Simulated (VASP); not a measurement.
# TiB2 (P6/mmm) in VASP: single point with PBE

Aim: the single point of TiB2 with PBE.

All numbers are computed with VASP 6.6.1; they aren't measurements. Logs are shortened: lines on timing, memory, paths and dates and some standing lists are left out, and cuts for length are marked.

### 1 The cell of the first run

The structure is hexagonal, space group P6/mmm (No. 191). Conventional cell: a = 3.032 Å, b = 3.032 Å, c = 3.224 Å, α = 90.00°, β = 90.00°, γ = 120.00°. Ti (site symmetry 6/mmm) has 12 B at 2.38 Å and 8 Ti at 3.03 to 3.22 Å within 3.3 Å. B (site symmetry -6m2) has 3 B at 1.75 Å and 6 Ti at 2.38 Å within 2.4 Å.

### 2 Single point, PBE

Input file INCAR:

```
ALGO = Normal
EDIFF = 1E-6
ENCUT = 500
GGA = PE
GGA_COMPAT = F
ISIF = 2
ISMEAR = 0
LASPH = T
LCHARG = F
LREAL = F
LWAVE = F
NBANDS = 16
NELM = 120
PREC = Accurate
SIGMA = 0.1
```

Input file KPOINTS:

```
k-points
0
Gamma
  15 15 14
```

Input file POSCAR:

```
TiB2
1.0
    3.0322246849      0.0000000000      0.0000000000
   -1.5161123424      2.6259836071      0.0000000000
    0.0000000000      0.0000000000      3.2236279554
Ti B
1 2
Direct
    0.0000000000      0.0000000000      0.0000000000
    0.3333333333      0.6666666667      0.5000000000
    0.6666666667      0.3333333333      0.5000000000
```

Potentials or basis: VASP PAW PBE potentials, release 64 (Ti_sv, B).

Started as:

```bash
$ cat potpaw_PBE.64/Ti_sv/POTCAR potpaw_PBE.64/B/POTCAR > POTCAR
$ mpirun -np 1 vasp_std > vasp.out
```

OUTCAR:

```text
EDIFF = 1E-6
   ENCUT = 500
   GGA = PE
   ISIF = 2
   ISMEAR = 0
   LASPH = T
   LREAL = F
   NELM = 120
   PREC = Accurate

 ion  position               nearest neighbor table
   1  0.000  0.000  0.000-   2 2.38   3 2.38   2 2.38   3 2.38   2 2.38   2 2.38   3 2.38   3 2.38
                             3 2.38   3 2.38   2 2.38   2 2.38
   2  0.333  0.667  0.500-   3 1.75   3 1.75   3 1.75   1 2.38   1 2.38   1 2.38   1 2.38   1 2.38
                             1 2.38
   3  0.667  0.333  0.500-   2 1.75   2 1.75   2 1.75   1 2.38   1 2.38   1 2.38   1 2.38   1 2.38
                             1 2.38

  LATTYP: Found a hexagonal cell.
 ALAT       =     3.0322246849
 C/A-ratio  =     1.0631230500

  Lattice vectors:

 A1 = (   3.0322246849,   0.0000000000,   0.0000000000)
 A2 = (  -1.5161123424,   2.6259836071,   0.0000000000)
 A3 = (   0.0000000000,   0.0000000000,   3.2236279554)

Analysis of symmetry for initial positions (statically):
=====================================================================
 Subroutine PRICEL returns:
 Original cell was already a primitive cell.

 Routine SETGRP: Setting up the symmetry group for a
 hexagonal supercell.

 Subroutine GETGRP returns: Found 24 space group operations
 (whereof 24 operations were pure point group operations)
 out of a pool of 24 trial point group operations.

The static configuration has the point symmetry D_6h.

Analysis of symmetry for dynamics (positions and initial velocities):
=====================================================================
 Subroutine PRICEL returns:
 Original cell was already a primitive cell.

 Routine SETGRP: Setting up the symmetry group for a
 hexagonal supercell.

 Subroutine GETGRP returns: Found 24 space group operations
 (whereof 24 operations were pure point group operations)
 out of a pool of 24 trial point group operations.

The dynamic configuration has the point symmetry D_6h.

 Subroutine INISYM returns: Found 24 space group operations
 (whereof 24 operations are pure point group operations),
 and found     1 'primitive' translations

----------------------------------------------------------------------------------------

                                     Primitive cell

  volume of cell :      25.6684

  direct lattice vectors                    reciprocal lattice vectors
     3.032224685  0.000000000  0.000000000     0.329790864  0.190404844  0.000000000
    -1.516112342  2.625983607  0.000000000     0.000000000  0.380809689  0.000000000
     0.000000000  0.000000000  3.223627955     0.000000000  0.000000000  0.310209495

  length of vectors
     3.032224685  3.032224685  3.223627955     0.380809689  0.380809689  0.310209495

  position of ions in fractional coordinates (direct lattice)
     0.000000000  0.000000000  0.000000000
     0.333333333  0.666666667  0.500000000
     0.666666667  0.333333333  0.500000000

  ion indices of the primitive-cell ions
   primitive index   ion index
                 1           1
                 2           2
                 3           3

----------------------------------------------------------------------------------------

 KPOINTS: k-points

Automatic generation of k-mesh.
 Grid dimensions read from file:
 generate k-points for:   15   15   14

 Generating k-lattice:

  Cartesian coordinates                     Fractional coordinates (reciprocal lattice)
     0.021986058  0.012693656  0.000000000     0.066666667 -0.000000000  0.000000000
     0.000000000  0.025387313  0.000000000     0.000000000  0.066666667  0.000000000
     0.000000000  0.000000000  0.022157821     0.000000000  0.000000000  0.071428571

  Length of vectors
     0.025387313  0.025387313  0.022157821

  Shift w.r.t. Gamma in fractional coordinates (k-lattice)
     0.000000000  0.000000000  0.000000000

 Subroutine IBZKPT returns following result:
 ===========================================

 Found    216 irreducible k-points:

 Following reciprocal coordinates:
            Coordinates               Weight
  0.000000  0.000000  0.000000      1.000000
  0.066667  0.000000  0.000000      6.000000
  0.133333  0.000000  0.000000      6.000000
  0.200000  0.000000  0.000000      6.000000
  0.266667  0.000000  0.000000      6.000000
  0.333333 -0.000000  0.000000      6.000000
[... 16 lines left out ...]
  0.333333  0.200000  0.000000     12.000000
  0.400000  0.200000  0.000000      6.000000
 [... further k-points ...]
   k-points           NKPTS =    216   k-points in BZ     NKDIM =    216   number of bands    NBANDS=     16
   number of dos      NEDOS =    301   number of ions     NIONS =      3
   total plane-waves  NPLWV =  13824
   dimension x,y,z NGX =    24 NGY =   24 NGZ =   24
   dimension x,y,z NGXF=    48 NGYF=   48 NGZF=   48
   ions per type =               1   2
   NGX,Y,Z   is equivalent  to a cutoff of  13.16, 13.16, 12.38 a.u.
   NGXF,Y,Z  is equivalent  to a cutoff of  26.32, 26.32, 24.75 a.u.
 SYSTEM =  unknown system
   PREC   = accura    normal or accurate (medium, high low for compatibility)
   ISTART =      0    job   : 0-new  1-cont  2-samecut
   ICHARG =      2    charge: 1-file 2-atom 10-const
   ISPIN  =      1    spin polarized calculation?
   LNONCOLLINEAR =      F non collinear calculations
   LSORBIT =      F    spin-orbit coupling
   LASPH  =      T    aspherical Exc in radial PAW
   ENCUT  =  500.0 eV  36.75 Ry    6.06 a.u.   5.53  5.53  5.88*2*pi/ulx,y,z
   NELM   =    120;   NELMIN=  2; NELMDL= -5     # of ELM steps
   EDIFF  = 0.1E-05   stopping-criterion for ELM
   LREAL  =      F    real-space projection
   EDIFFG = 0.1E-04   stopping-criterion for IOM
   NSW    =      0    number of steps for IOM
   IBRION =     -1    ionic relax: 0-MD 1-quasi-New 2-CG
   NFREE  =      0    steps in history (QN), initial steepest desc. (CG)
   ISIF   =      2    stress and relaxation
   ISYM   =      2    0-nonsym 1-usesym 2-fastsym
   POTIM  = 0.5000    time-step for ionic-motion
   TEBEG  =    0.0;   TEEND  =   0.0 temperature during run
   PSTRESS=    0.0 pullay stress
   NELECT =      18.0000    total number of electrons
   NUPDOWN=      -1.0000    fix difference up-down
   EMIN   =  10.00;   EMAX   =-10.00  energy-range for DOS
   EFERMI =   0.00;   METHOD = LEGACY
   ISMEAR =     0;   SIGMA  =   0.10  broadening in eV -4-tet -1-fermi 0-gaus
   EFERMI_NEDOS =   21; number of points for ismear=-14 and -15
   IALGO  =     38    algorithm
   IMIX   =      4    mixing-type and parameters
     AMIX     =   0.40;   BMIX     =  1.00
     AMIX_MAG =   1.60;   BMIX_MAG =  1.00
  volume/ion in A,a.u.               =       8.56        57.74
  Fermi-wavevector in a.u.,A,eV,Ry     =   1.454453  2.748517 28.782204  2.115432
  Thomas-Fermi vector in A             =   2.571602
   LORBIT       =      0    0 simple, 1 ext, 2 COOP (PROOUT), +10 PAW based schemes
   GGA     = PE    functional components
   LHFCALC =     F    Hartree Fock is set to
   AEXX    =    0.0000 exact exchange contribution
   IVDW    =     0    specifies the selected vdW correction
   LEPSILON=     F    determine dielectric tensor
   LRPA    =     F    only Hartree local field effects (RPA)
 non-spin polarized calculation
 Gauss-broadening in eV      SIGMA  =   0.10
  energy-cutoff  :      500.00
  volume of cell :       25.67
 maximum number of plane-waves:       678
 NGX is ok and might be reduce to    24

 number of electron      18.0000001 magnetization

 Free energy of the ion-electron system (eV)
  ---------------------------------------------------
  ext. energy  EPLUGINS =         0.00000000
  ---------------------------------------------------
  free energy    TOTEN  =       -24.42985511 eV

  energy without entropy =      -24.42797323  energy(sigma->0) =      -24.42891417

 E-fermi :  10.0218     XC(G=0): -12.7668

 val. band max:        9.9782441641   @ k =   0.2667   0.2000   0.0000
 cond. band min:      10.0220683783   @ k =   0.2000   0.2000   0.1429
 fundamental gap:      0.0438242142
 Fermi energy:        10.0217626921

 k-point     1 :       0.0000    0.0000    0.0000
  band No.  band energies     occupation
      1     -46.9612      2.00000
      2     -23.3124      2.00000
      3     -22.9995      2.00000
      4     -22.9995      2.00000
      5      -3.5085      2.00000
      6       7.3776      2.00000
[... 8 lines left out ...]
     15      15.7391      0.00000
     16      16.8698      0.00000

 k-point     2 :       0.0667    0.0000    0.0000
  band No.  band energies     occupation
      1     -46.9589      2.00000
      2     -23.3095      2.00000
      3     -23.0173      2.00000
      4     -23.0035      2.00000
      5      -3.4229      2.00000
      6       7.1280      2.00000
[... 8 lines left out ...]
     15      16.2844      0.00000
     16      17.1398      0.00000

 k-point     3 :       0.1333    0.0000    0.0000
  band No.  band energies     occupation
      1     -46.9523      2.00000
      2     -23.3012      2.00000
      3     -23.0674      2.00000
      4     -23.0149      2.00000
      5      -3.1693      2.00000
      6       6.4530      2.00000
[... 8 lines left out ...]
     15      17.4636      0.00000
     16      17.9588      0.00000

 k-point     4 :       0.2000    0.0000    0.0000
  band No.  band energies     occupation
      1     -46.9427      2.00000
      2     -23.2889      2.00000
      3     -23.1406      2.00000
      4     -23.0316      2.00000
      5      -2.7566      2.00000
      6       5.5152      2.00000
[... 8 lines left out ...]
     15      17.8280      0.00000
     16      18.9313      0.00000
[... 324 lines left out ...]
 k-point    22 :       0.2667    0.2000    0.0000
  band No.  band energies     occupation
      1     -46.9104      2.00000
      2     -23.3212      2.00000
      3     -23.2480      2.00000
      4     -23.1456      2.00000
      5      -0.6193      2.00000
      6       3.0222      2.00000
[... 8 lines left out ...]
     15      18.5892      0.00000
     16      19.8238      0.00000

 k-point    23 :       0.3333    0.2000    0.0000
  band No.  band energies     occupation
      1     -46.9051      2.00000
      2     -23.3441      2.00000
      3     -23.2412      2.00000
      4     -23.1709      2.00000
      5       0.2174      2.00000
      6       2.0983      2.00000
[... 8 lines left out ...]
     15      18.7132      0.00000
     16      19.8818      0.00000

 k-point    24 :       0.4000    0.2000    0.0000
  band No.  band energies     occupation
      1     -46.9032      2.00000
      2     -23.3519      2.00000
      3     -23.2388      2.00000
      4     -23.1802      2.00000
      5       1.0782      2.00000
      6       1.1963      2.00000
[... 8 lines left out ...]
     15      18.7816      0.00000
     16      19.8964      0.00000

 [... further k-points ...]

------------------------ aborting loop because EDIFF is reached ----------------------------------------

  FORCE on cell =-STRESS in cart. coord.  units (eV):
  Direction    XX          YY          ZZ          XY          YZ          ZX
  --------------------------------------------------------------------------------------
  -------------------------------------------------------------------------------------
  Total        0.0322386      0.0322386      0.0370373      0.0000000      0.0000000     -0.0000000
  in kB        2.0122832      2.0122832      2.3118073      0.0000000      0.0000000     -0.0000000
  external PRESSURE =       2.1121245 kB  Pullay stress =       0.0000000 kB

 VOLUME and BASIS-vectors are now :
 -----------------------------------------------------------------------------
  energy-cutoff  :      500.00
  volume of cell :       25.67
      direct lattice vectors                 reciprocal lattice vectors
     3.032224685  0.000000000  0.000000000     0.329790864  0.190404844  0.000000000
    -1.516112342  2.625983607  0.000000000     0.000000000  0.380809689  0.000000000
     0.000000000  0.000000000  3.223627955     0.000000000  0.000000000  0.310209495

 POSITION                                       TOTAL-FORCE (eV/Angst)
 -----------------------------------------------------------------------------------
      0.00000      0.00000      0.00000         0.000000      0.000000     -0.000000
     -0.00000      1.75066      1.61181         0.000000     -0.000000      0.000000
      1.51611      0.87533      1.61181        -0.000000      0.000000     -0.000000
 -----------------------------------------------------------------------------------
    total drift:                               -0.000000      0.000000      0.000000

  FREE ENERGIE OF THE ION-ELECTRON SYSTEM (eV)
  ---------------------------------------------------
  free  energy   TOTEN  =       -24.4298551118 eV

  energy  without entropy=      -24.4279732266  energy(sigma->0) =      -24.42891417
```

It took 52 s on 1 thread of Intel Xeon (Emerald Rapids), shared host; peak memory 0.2 GiB.

What came out:

```
Free energy            : -24.4299 eV
Pressure               : 0.2 GPa
Band gap on the k mesh : zero (bands 9 and 10 overlap by 0.60 eV)
```

The gap in the log of VASP goes by the Fermi energy; the results here count the filled bands.